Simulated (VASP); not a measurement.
Here is a VASP 6.6.1 calculation.

File INCAR:

```
PREC     = Accurate       # precision mode
ENCUT    = 550            # plane-wave cutoff, eV
EDIFF    = 1E-6           # SCF threshold, eV
ISMEAR   = 0              # smearing method
SIGMA    = 0.15           # smearing width, eV
LREAL    = F              # projectors in reciprocal space
LASPH    = T              # aspherical terms in the spheres
NELM     = 300            # most SCF steps
ALGO     = All            # electronic algorithm
ISIF     = 2              # what is computed and relaxed
LWAVE    = F              # write WAVECAR
LCHARG   = F              # write CHGCAR
GGA      = PS             # functional
NBANDS   = 25             # bands
GGA_COMPAT= F            
ISEARCH  = 1            
KPAR     = 4
```

Contents of KPOINTS:

```
regular mesh
0
Gamma
  12 12 18
```

The input POSCAR:

```
Ti
1.0
    4.8639487610      0.0000000000      0.0000000000
   -2.4319743805      4.2123031897      0.0000000000
    0.0000000000      0.0000000000      2.4119272509
Ti
3
Direct
    0.0000000000      0.0000000000      0.0000000000
    0.3333333333      0.6666666667      0.5000000000
    0.6666666667      0.3333333333      0.5000000000
```

Potentials or basis: VASP PAW PBE potentials, release 64 (Ti_sv).

The run is started by

```bash
$ cat potpaw_PBE.64/Ti_sv/POTCAR > POTCAR
$ mpirun -np 4 vasp_std > vasp.out
```

Estimate the band gap on the k mesh.

zero (bands 18 and 19 overlap by 1.70 eV).

What does it give for the pressure?

0.5 GPa.

Stress tensor (GPa, compression positive):
```
-2.30  0.00  0.00
 0.00 -2.30  0.00
 0.00  0.00  6.14
```

Caveat: the stress differs along the axes, from -2 to 6 GPa; the PAW data sets were made with another functional, which shifts forces and pressure a little.

Cost: the PBEsol single point behind this (3 atoms in its input) took 47 s (wall time) on 4 MPI ranks of Intel Xeon 6975P-C (Granite Rapids). The host was shared, so the time is rough.
